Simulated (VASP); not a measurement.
# GaGe (F-43m) in VASP: a series of runs

Aim: see how the results for GaGe move with the level of theory and the settings. Levels: r2SCAN, BLYP. Tasks: single point.

All numbers are computed with VASP 6.6.1; they aren't measurements. Logs are shortened: lines on timing, memory, paths and dates and some standing lists are left out, and cuts for length are marked.

### 1 The cell of the first run

It takes space group F-43m (No. 216, cubic). Conventional cell: a = 5.909 Å, b = 5.909 Å, c = 5.909 Å, α = 90.00°, β = 90.00°, γ = 90.00°. Ge (site symmetry -43m) has 4 Ga at 2.56 Å within 3.4 Å. Within 3.4 Å of Ga (site symmetry -43m) lie 4 Ge at 2.56 Å.

### 2 Single point, r2SCAN (25.79 Å³/atom)

POSCAR reads:

```
GaGe
1.0
    0.0000000000      2.9546788998      2.9546788998
    2.9546788998      0.0000000000      2.9546788998
    2.9546788998      2.9546788998      0.0000000000
Ge Ga
1 1
Direct
    0.0000000000      0.0000000000      0.0000000000
    0.2500000000      0.2500000000      0.2500000000
```

INCAR.step1 reads:

```
SYSTEM = GaGe
PREC = Accurate
ENCUT = 550
ISMEAR = -1
SIGMA = 0.05
LREAL = .FALSE.
LASPH = .TRUE.
NELM = 120
NBANDS = 20
GGA = PE
ALGO = Normal
EDIFF = 1E-5
LWAVE = .TRUE.
LCHARG = .FALSE.
GGA_COMPAT = .FALSE.
```

INCAR.step2 reads:

```
SYSTEM = GaGe
PREC = Accurate
ENCUT = 550
EDIFF = 1E-6
ISMEAR = -1
SIGMA = 0.05
LREAL = .FALSE.
LASPH = .TRUE.
NELM = 120
ALGO = Normal
ISIF = 2
LWAVE = .FALSE.
LCHARG = .FALSE.
METAGGA = R2SCAN
LMIXTAU = .TRUE.
NBANDS = 20
ISTART = 1
GGA_COMPAT = .FALSE.
```

KPOINTS reads:

```
Automatic mesh
0
G
  8 8 8
  0 0 0
```

Potentials or basis: VASP PAW PBE potentials, release 64 (Ge_d, Ga_d).

Run with:

```
$ cat potpaw_PBE.64/Ge_d/POTCAR potpaw_PBE.64/Ga_d/POTCAR > POTCAR
$ cp INCAR.step1 INCAR
$ mpirun -np 1 vasp_std > vasp.out
$ cp INCAR.step2 INCAR
$ mpirun -np 1 vasp_std > vasp.out
```

OUTCAR:

```text
SYSTEM = GaGe
   PREC = Accurate
   ENCUT = 550
   EDIFF = 1E-6
   ISMEAR = -1
   LREAL = .FALSE.
   LASPH = .TRUE.
   NELM = 120
   ISIF = 2
   METAGGA = R2SCAN
   ISTART = 1

 ion  position               nearest neighbor table
   1  0.000  0.000  0.000-   2 2.56   2 2.56   2 2.56   2 2.56
   2  0.250  0.250  0.250-   1 2.56   1 2.56   1 2.56   1 2.56

  LATTYP: Found a face centered cubic cell.
 ALAT       =     5.9093577996

  Lattice vectors:

 A1 = (   0.0000000000,   2.9546788998,   2.9546788998)
 A2 = (   2.9546788998,   0.0000000000,   2.9546788998)
 A3 = (   2.9546788998,   2.9546788998,   0.0000000000)

Analysis of symmetry for initial positions (statically):
=====================================================================
 Subroutine PRICEL returns:
 Original cell was already a primitive cell.

 Routine SETGRP: Setting up the symmetry group for a
 face centered cubic supercell.

 Subroutine GETGRP returns: Found 24 space group operations
 (whereof 24 operations were pure point group operations)
 out of a pool of 48 trial point group operations.

The static configuration has the point symmetry T_d .

Analysis of symmetry for dynamics (positions and initial velocities):
=====================================================================
 Subroutine PRICEL returns:
 Original cell was already a primitive cell.

 Routine SETGRP: Setting up the symmetry group for a
 face centered cubic supercell.

 Subroutine GETGRP returns: Found 24 space group operations
 (whereof 24 operations were pure point group operations)
 out of a pool of 48 trial point group operations.

The dynamic configuration has the point symmetry T_d .

 Subroutine INISYM returns: Found 24 space group operations
 (whereof 24 operations are pure point group operations),
 and found     1 'primitive' translations

----------------------------------------------------------------------------------------

                                     Primitive cell

  volume of cell :      51.5894

  direct lattice vectors                    reciprocal lattice vectors
     0.000000000  2.954678900  2.954678900    -0.169223126  0.169223126  0.169223126
     2.954678900  0.000000000  2.954678900     0.169223126 -0.169223126  0.169223126
     2.954678900  2.954678900  0.000000000     0.169223126  0.169223126 -0.169223126

  length of vectors
     4.178546973  4.178546973  4.178546973     0.293103052  0.293103052  0.293103052

  position of ions in fractional coordinates (direct lattice)
     0.000000000  0.000000000  0.000000000
     0.250000000  0.250000000  0.250000000

  ion indices of the primitive-cell ions
   primitive index   ion index
                 1           1
                 2           2

----------------------------------------------------------------------------------------

 KPOINTS: Automatic mesh

Automatic generation of k-mesh.
 Grid dimensions read from file:
 generate k-points for:    8    8    8

 Generating k-lattice:

  Cartesian coordinates                     Fractional coordinates (reciprocal lattice)
    -0.021152891  0.021152891  0.021152891     0.125000000  0.000000000  0.000000000
     0.021152891 -0.021152891  0.021152891     0.000000000  0.125000000  0.000000000
     0.021152891  0.021152891 -0.021152891     0.000000000  0.000000000  0.125000000

  Length of vectors
     0.036637882  0.036637882  0.036637882

  Shift w.r.t. Gamma in fractional coordinates (k-lattice)
     0.000000000  0.000000000  0.000000000

 Subroutine IBZKPT returns following result:
 ===========================================

 Found     29 irreducible k-points:

 Following reciprocal coordinates:
            Coordinates               Weight
  0.000000  0.000000  0.000000      1.000000
  0.125000  0.000000  0.000000      8.000000
  0.250000  0.000000  0.000000      8.000000
  0.375000  0.000000  0.000000      8.000000
  0.500000  0.000000  0.000000      4.000000
  0.125000  0.125000  0.000000      6.000000
[... 16 lines left out ...]
  0.500000  0.250000  0.125000     48.000000
 -0.375000  0.250000  0.125000     24.000000
 [... further k-points ...]
   k-points           NKPTS =     29   k-points in BZ     NKDIM =     29   number of bands    NBANDS=     20
   number of dos      NEDOS =    301   number of ions     NIONS =      2
   total plane-waves  NPLWV =  32768
   dimension x,y,z NGX =    32 NGY =   32 NGZ =   32
   dimension x,y,z NGXF=    64 NGYF=   64 NGZF=   64
   ions per type =               1   1
   NGX,Y,Z   is equivalent  to a cutoff of  12.73, 12.73, 12.73 a.u.
   NGXF,Y,Z  is equivalent  to a cutoff of  25.46, 25.46, 25.46 a.u.
 SYSTEM =  GaGe
   PREC   = accura    normal or accurate (medium, high low for compatibility)
   ISTART =      1    job   : 0-new  1-cont  2-samecut
   ICHARG =      0    charge: 1-file 2-atom 10-const
   ISPIN  =      1    spin polarized calculation?
   LNONCOLLINEAR =      F non collinear calculations
   LSORBIT =      F    spin-orbit coupling
   LASPH  =      T    aspherical Exc in radial PAW
   ENCUT  =  550.0 eV  40.42 Ry    6.36 a.u.   7.99  7.99  7.99*2*pi/ulx,y,z
   NELM   =    120;   NELMIN=  2; NELMDL=  0     # of ELM steps
   EDIFF  = 0.1E-05   stopping-criterion for ELM
   LREAL  =      F    real-space projection
   EDIFFG = 0.1E-04   stopping-criterion for IOM
   NSW    =      0    number of steps for IOM
   IBRION =     -1    ionic relax: 0-MD 1-quasi-New 2-CG
   NFREE  =      0    steps in history (QN), initial steepest desc. (CG)
   ISIF   =      2    stress and relaxation
   ISYM   =      2    0-nonsym 1-usesym 2-fastsym
   POTIM  = 0.5000    time-step for ionic-motion
   TEBEG  =    0.0;   TEEND  =   0.0 temperature during run
   PSTRESS=    0.0 pullay stress
   NELECT =      27.0000    total number of electrons
   NUPDOWN=      -1.0000    fix difference up-down
   EMIN   =  10.00;   EMAX   =-10.00  energy-range for DOS
   EFERMI =   0.00;   METHOD = LEGACY
   ISMEAR =    -1;   SIGMA  =   0.05  broadening in eV -4-tet -1-fermi 0-gaus
   EFERMI_NEDOS =   21; number of points for ismear=-14 and -15
   IALGO  =     38    algorithm
   IMIX   =      4    mixing-type and parameters
     AMIX     =   0.40;   BMIX     =  1.00
     AMIX_MAG =   1.60;   BMIX_MAG =  1.00
  volume/ion in A,a.u.               =      25.79       174.07
  Fermi-wavevector in a.u.,A,eV,Ry     =   1.319297  2.493109 23.681534  1.740544
  Thomas-Fermi vector in A             =   2.449205
   LORBIT       =      0    0 simple, 1 ext, 2 COOP (PROOUT), +10 PAW based schemes
   METAGGA = R2SCAN    functional components
   LHFCALC =     F    Hartree Fock is set to
   AEXX    =    0.0000 exact exchange contribution
   IVDW    =     0    specifies the selected vdW correction
   LEPSILON=     F    determine dielectric tensor
   LRPA    =     F    only Hartree local field effects (RPA)
 non-spin polarized calculation
  energy-cutoff  :      550.00
  volume of cell :       51.59
 maximum number of plane-waves:      1540
   NGX = 15   NGY = 15   NGZ = 15

 number of electron      27.0000005 magnetization

 Free energy of the ion-electron system (eV)
  ---------------------------------------------------
  ext. energy  EPLUGINS =         0.00000000
  ---------------------------------------------------
  free energy    TOTEN  =       -24.88508770 eV

  energy without entropy =      -24.87657454  energy(sigma->0) =      -24.88083112

 E-fermi :   2.4284     XC(G=0): -10.1077

 val. band max:        2.1966930162   @ k =   0.2500   0.2500   0.0000
 cond. band min:       2.4584621998   @ k =   0.5000   0.1250   0.0000
 fundamental gap:      0.2617691836
 Fermi energy:         2.4284445035

 k-point     1 :       0.0000    0.0000    0.0000
  band No.  band energies     occupation
      1     -22.1574      2.00000
      2     -22.1574      2.00000
      3     -22.1574      2.00000
      4     -22.1383      2.00000
      5     -22.1383      2.00000
      6     -12.3254      2.00000
[... 12 lines left out ...]
     19      10.5838      0.00000
     20      13.4266      0.00000

 k-point     2 :       0.1250    0.0000    0.0000
  band No.  band energies     occupation
      1     -22.1573      2.00000
      2     -22.1570      2.00000
      3     -22.1570      2.00000
      4     -22.1382      2.00000
      5     -22.1382      2.00000
      6     -12.3289      2.00000
[... 12 lines left out ...]
     19      11.4839      0.00000
     20      12.5551      0.00000

 k-point     3 :       0.2500    0.0000    0.0000
  band No.  band energies     occupation
      1     -22.1572      2.00000
      2     -22.1562      2.00000
      3     -22.1562      2.00000
      4     -22.1380      2.00000
      5     -22.1380      2.00000
      6     -12.3371      2.00000
[... 12 lines left out ...]
     19      12.0351      0.00000
     20      12.3220      0.00000

 k-point     4 :       0.3750    0.0000    0.0000
  band No.  band energies     occupation
      1     -22.1572      2.00000
      2     -22.1554      2.00000
      3     -22.1554      2.00000
      4     -22.1377      2.00000
      5     -22.1377      2.00000
      6     -12.3453      2.00000
[... 12 lines left out ...]
     19      12.2795      0.00000
     20      13.4742      0.00000

 k-point     5 :       0.5000    0.0000    0.0000
  band No.  band energies     occupation
      1     -22.1571      2.00000
      2     -22.1551      2.00000
      3     -22.1551      2.00000
      4     -22.1375      2.00000
      5     -22.1375      2.00000
      6     -12.3487      2.00000
[... 12 lines left out ...]
     19      14.0955      0.00000
     20      15.1356      0.00000
[... 353 lines left out ...]
      6     -12.3685      2.00000
[... 12 lines left out ...]
     19      14.8443      0.00000
     20      16.0670      0.00000

 k-point    22 :       0.3750    0.2500    0.1250
  band No.  band energies     occupation
      1     -22.1580      2.00000
      2     -22.1552      2.00000
      3     -22.1550      2.00000
      4     -22.1387      2.00000
      5     -22.1370      2.00000
      6     -12.3467      2.00000
[... 12 lines left out ...]
     19      11.9850      0.00000
     20      14.0968      0.00000

 k-point    23 :       0.5000    0.2500    0.1250
  band No.  band energies     occupation
      1     -22.1574      2.00000
      2     -22.1552      2.00000
      3     -22.1542      2.00000
      4     -22.1384      2.00000
      5     -22.1369      2.00000
      6     -12.3516      2.00000
[... 12 lines left out ...]
     19      13.0898      0.00000
     20      13.8238      0.00000

 k-point    24 :      -0.3750    0.2500    0.1250
  band No.  band energies     occupation
      1     -22.1569      2.00000
      2     -22.1554      2.00000
      3     -22.1539      2.00000
      4     -22.1381      2.00000
      5     -22.1370      2.00000
      6     -12.3533      2.00000
[... 12 lines left out ...]
     19      11.8201      0.00000
     20      14.7867      0.00000

 [... further k-points ...]

------------------------ aborting loop because EDIFF is reached ----------------------------------------

  FORCE on cell =-STRESS in cart. coord.  units (eV):
  Direction    XX          YY          ZZ          XY          YZ          ZX
  --------------------------------------------------------------------------------------
  -------------------------------------------------------------------------------------
  Total       -1.4681477     -1.4681477     -1.4681477      0.0000000     -0.0000000      0.0000000
  in kB      -45.5952367    -45.5952367    -45.5952367      0.0000000     -0.0000000      0.0000000
  external PRESSURE =     -45.5952367 kB  Pullay stress =       0.0000000 kB

 VOLUME and BASIS-vectors are now :
 -----------------------------------------------------------------------------
  energy-cutoff  :      550.00
  volume of cell :       51.59
      direct lattice vectors                 reciprocal lattice vectors
     0.000000000  2.954678900  2.954678900    -0.169223126  0.169223126  0.169223126
     2.954678900  0.000000000  2.954678900     0.169223126 -0.169223126  0.169223126
     2.954678900  2.954678900  0.000000000     0.169223126  0.169223126 -0.169223126

 POSITION                                       TOTAL-FORCE (eV/Angst)
 -----------------------------------------------------------------------------------
      0.00000      0.00000      0.00000        -0.000000     -0.000000     -0.000000
      1.47734      1.47734      1.47734         0.000000      0.000000      0.000000
 -----------------------------------------------------------------------------------
    total drift:                                0.000000      0.000000      0.000000

  FREE ENERGIE OF THE ION-ELECTRON SYSTEM (eV)
  ---------------------------------------------------
  free  energy   TOTEN  =       -24.8850876955 eV

  energy  without entropy=      -24.8765745424  energy(sigma->0) =      -24.88083112
```

It took 74 s on 1 thread of Intel Xeon 8481C, shared host; peak memory 0.2 GiB.

Results:

| Quantity | Value |
| --- | --- |
| Free energy | -24.8851 eV |
| Pressure | -4.6 GPa |
| Band gap on the k mesh | zero (an odd number of electrons rules out a gap without spin polarisation) |

Caveat: the cell stands under tension; the PAW data sets were made with another functional, which shifts forces and pressure a little; an odd number of electrons without spin polarisation forces a metal; a magnetic or distorted state may lie lower.

### 3 Single point, BLYP, non-collinear spin, zero start, spin-orbit coupling (atoms moved at random)

INCAR reads:

```
SYSTEM = GaGe
PREC = Accurate
ENCUT = 520
EDIFF = 1E-6
ISMEAR = -1
SIGMA = 0.02
LREAL = .False.
LASPH = .True.
NELM = 150
ALGO = Normal
ISIF = 2
LWAVE = .False.
LCHARG = .True.
MAGMOM = 0 0 0 0 0 0
LORBIT = 11
LSORBIT = .True.
GGA_COMPAT = .False.
LORBMOM = .True.
GGA = B5
ALDAX = 1.0
AGGAX = 1.0
AGGAC = 1.0
ALDAC = 0.0
LVHAR = .True.
NBANDS = 39
KPAR = 4
```

KPOINTS reads:

```
regular mesh
0
Gamma
  8 8 8
  0 0 0
```

POSCAR reads:

```
GaGe
1.0
    4.0981702900      0.0000000000      0.0000000000
    2.0490851450      3.5491195802      0.0000000000
    2.0490851450      1.1830398601      3.3461420298
Ge Ga
1 1
Direct
    0.9956399860      0.9913743598      0.0198184740
    0.2456540140      0.2413606402      0.2698045260
```

Potentials or basis: VASP PAW PBE potentials, release 64 (Ge_d, Ga_d).

Run with:

```
$ cat potpaw_PBE.64/Ge_d/POTCAR potpaw_PBE.64/Ga_d/POTCAR > POTCAR
$ mpirun -np 4 vasp_ncl > vasp.out
```

OUTCAR:

```text
SYSTEM = GaGe
   PREC = Accurate
   ENCUT = 520
   EDIFF = 1E-6
   ISMEAR = -1
   LREAL = .False.
   LASPH = .True.
   NELM = 150
   ISIF = 2
   LORBIT = 11
   LSORBIT = .True.
   GGA = B5

 ion  position               nearest neighbor table
   1  0.996  0.991  0.020-   2 2.51   2 2.51   2 2.51   2 2.51
   2  0.246  0.241  0.270-   1 2.51   1 2.51   1 2.51   1 2.51

  LATTYP: Found a face centered cubic cell.
 ALAT       =     5.7956880051

  Lattice vectors:

 A1 = (   4.0981702900,   0.0000000000,   0.0000000000)
 A2 = (   2.0490851450,   3.5491195802,   0.0000000000)
 A3 = (   2.0490851450,   1.1830398601,   3.3461420298)

[... 1303 lines left out ...]
    -0.0006637    -0.0001683     0.0000000    -0.0001683     0.0000000
 l=   3
     0.0000000     0.0000000     0.0000000     0.0000000     0.0000000     0.0000000     0.0000000
     0.0000000     0.0000000     0.0000000     0.0000000     0.0000000     0.0000000     0.0000000
     0.0000000     0.0000000     0.0000000     0.0000000     0.0000000     0.0000000     0.0000000
     0.0000000     0.0000000     0.0000000     0.0000000     0.0000000     0.0000000     0.0000000
     0.0000000     0.0000000     0.0000000     0.0000000     0.0000000     0.0000000     0.0000000
     0.0000000     0.0000000     0.0000000     0.0000000     0.0000000     0.0000000     0.0000000
     0.0000000     0.0000000     0.0000000     0.0000000     0.0000000     0.0000000     0.0000000

 total charge

# of ion       s       p       d       tot
------------------------------------------
    1        1.186   1.150   9.997  12.332
    2        0.967   0.738   9.956  11.661
--------------------------------------------------
tot          2.152   1.888  19.953  23.993

 magnetization (x)

# of ion       s       p       d       tot
------------------------------------------
    1        0.000  -0.000  -0.000  -0.000
    2       -0.000   0.000   0.000  -0.000
--------------------------------------------------
tot         -0.000  -0.000   0.000  -0.000

 magnetization (y)

# of ion       s       p       d       tot
------------------------------------------
    1        0.000   0.000   0.000   0.000
    2        0.000   0.000   0.000   0.000
--------------------------------------------------
tot          0.000   0.000   0.000   0.000

 magnetization (z)

# of ion       s       p       d       tot
------------------------------------------
    1        0.000   0.000   0.000   0.000
    2        0.000   0.000   0.000   0.000
--------------------------------------------------
tot          0.000   0.000   0.000   0.000
```

Run time: 3.9 min. Hardware: 4 MPI ranks of Intel Xeon Platinum 8259CL at 2.50GHz (Skylake/Cascade Lake), shared host; peak memory 0.61 GiB.

What came out:

```
Free energy                                           : -5.8429 eV
Pressure                                              : 3.4 GPa
Net moment                                            : 0.00 μB per cell
Valence electrons inside the program's atomic spheres : Ge 12.33; Ga 11.66
```

Moments on the atoms (μB; x, y, z):
```
Ge  0.00 0.00 0.00
Ga  0.00 0.00 0.00
```

Caveat: the cell differs from its parent crystal (atoms moved at random); the cell stands under pressure; the PAW data sets were made with another functional, which shifts forces and pressure a little.

The gap in the log of VASP goes by the Fermi energy; the results here count the filled bands.